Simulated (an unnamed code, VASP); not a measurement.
**Two plane-wave programs on Au**

Contents of INCAR:

```
SYSTEM = Au
PREC     = Accurate       ! precision mode
ENCUT    = 520            ! plane-wave cutoff, eV
EDIFF    = 1E-6           ! SCF threshold, eV
ISMEAR   = -1             ! smearing method
SIGMA    = 0.1            ! smearing width, eV
LREAL    = .False.        ! projectors in reciprocal space
LASPH    = .True.         ! aspherical terms in the spheres
NELM     = 80             ! most SCF steps
ALGO     = Normal         ! electronic algorithm
ISIF     = 2              ! what is computed and relaxed
LWAVE    = .False.        ! write WAVECAR
LCHARG   = .False.        ! write CHGCAR
NBANDS   = 12             ! bands
```

KPOINTS

```
regular mesh
0
Gamma
  22 22 22
  0 0 0
```

POSCAR

```
Au
1.0
    0.0000000000      2.0229622714      2.0229622714
    2.0229622714      0.0000000000      2.0229622714
    2.0229622714      2.0229622714      0.0000000000
Au
1
Direct
    0.0000000000      0.0000000000      0.0000000000
```

Input for the unnamed code:

```yaml
crystal:
  lattice:
    - [0.0, 2.0229622714, 2.0229622714]
    - [2.0229622714, 0.0, 2.0229622714]
    - [2.0229622714, 2.0229622714, 0.0]
  atoms:
    - { symbol: Au, position: [0.0, 0.0, 0.0] }
hamiltonian:
  xc: lda
  pseudopotentials:
    kind: paw
    paw:
      Au: "pseudopotentials/Au.paw"
basis:
  ecutwfc: 420
  fft_grid_basis: typed
kpoints:
  mp_grid: { grid: [22, 22, 22], shift: [0, 0, 0] }
magnetization:
  spin_polarized: false
scf:
  occupations: { method: fermi_dirac, width: 0.1 }
output:
  stress: true
```

Alike in both runs: task single point; functional LDA; k mesh 22 × 22 × 22; occupations fermi-dirac, width 0.1 eV; no spin polarisation.

|  | VASP | unnamed code |
| --- | --- | --- |
| version | VASP 6.6.1 | unnamed code |
| potentials or method | VASP PAW LDA potentials, release 64 (Au), cutoff 520 eV | plane waves (420 eV) with PAW, scalar-relativistic |
| valence electrons in the cell | 11 | 19 |

|  | VASP | unnamed code | unnamed code less VASP |
| --- | --- | --- | --- |
| pressure (GPa) | 0.8 | 0.2 | -0.51 |

LDA's correlation is that of Perdew and Zunger in VASP and of Perdew and Wang (1992) in the unnamed code. VASP's potentials hold 11 valence electrons a cell and the unnamed code's 19, so a difference there can come from the potentials and not from the codes.

Spin-orbit coupling is off throughout.
